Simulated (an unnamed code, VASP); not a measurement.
**GaN in VASP and in the unnamed code**

Contents of POSCAR:

```
GaN
1.0
    0.0000000000      2.2712049144      2.2712049144
    2.2712049144      0.0000000000      2.2712049144
    2.2712049144      2.2712049144      0.0000000000
Ga N
1 1
Direct
    0.0000000000      0.0000000000      0.0000000000
    0.7500000000      0.7500000000      0.7500000000
```

INCAR.step1

```
SYSTEM = GaN
PREC = Accurate
ENCUT = 1460
ISMEAR = 0
SIGMA = 0.02
LREAL = .FALSE.
LASPH = .TRUE.
NELM = 120
NBANDS = 16
GGA = PE
ALGO = Normal
EDIFF = 1E-5
LWAVE = .TRUE.
LCHARG = .FALSE.
GGA_COMPAT = .FALSE.
```

The input INCAR.step2:

```
SYSTEM = GaN
PREC = Accurate
ENCUT = 1460
EDIFF = 1E-6
ISMEAR = 0
SIGMA = 0.02
LREAL = .FALSE.
LASPH = .TRUE.
NELM = 120
ALGO = Normal
ISIF = 2
LWAVE = .FALSE.
LCHARG = .TRUE.
METAGGA = R2SCAN
LMIXTAU = .TRUE.
LELF = .TRUE.
LVHAR = .TRUE.
NBANDS = 16
ISTART = 1
GGA_COMPAT = .FALSE.
```

Contents of KPOINTS:

```
Automatic mesh
0
G
  10 10 10
  0 0 0
```

Input for the unnamed code:

```yaml
crystal:
  lattice:
    - [0.0, 2.2712049161, 2.2712049161]
    - [2.2712049161, 0.0, 2.2712049161]
    - [2.2712049161, 2.2712049161, 0.0]
  atoms:
    - { symbol: Ga, position: [0.0, 0.0, 0.0] }
    - { symbol: "N", position: [0.75, 0.75, 0.75] }
basis:
  ecutwfc: 500
kpoints:
  mp_grid: { grid: [10, 10, 10] }
hamiltonian:
  xc: r2scan
scf:
  occupations: { method: gaussian, width: 0.02 }
output:
  forces: true
  stress: true
  eigenvalues: true
```

Alike in both runs: task single point; functional r2SCAN; k mesh 10 × 10 × 10; occupations gaussian, width 0.02 eV; no spin polarisation.

|  | VASP | unnamed code |
| --- | --- | --- |
| version | VASP 6.6.1 | unnamed code |
| potentials or method | VASP PAW PBE potentials, release 64 (Ga_d, N_h) | scalar-relativistic, plane waves, PAW |
| plane-wave cutoff (eV) | 1460 | 500 |
| valence electrons in the cell | 18 | 18 |

```csv
,VASP,unnamed code,unnamed code less VASP
gap on the k mesh at the Fermi level (eV),1.96,1.97,+0.007
least direct gap on the mesh (eV),1.96,1.97,+0.007
pressure (GPa),-4.4,-5.4,-1.02
```

VASP's potentials were made for PBE, not for r2SCAN. The functional is the same, so the differences come from potentials, cutoffs and numerics.

Time and hardware:

- unnamed code: 2.9 s of wall time on 1 thread of an Arm Neoverse V2, started by `dft run input.yaml --threads 1 --pin off --max-ram 2560MiB --backend cpu --events-out ev --progress --plain --runs-dir out`.

Each time is that of a single run on a shared host, so it is rough. A time includes anything else that the run computed. The unnamed code was a development build.
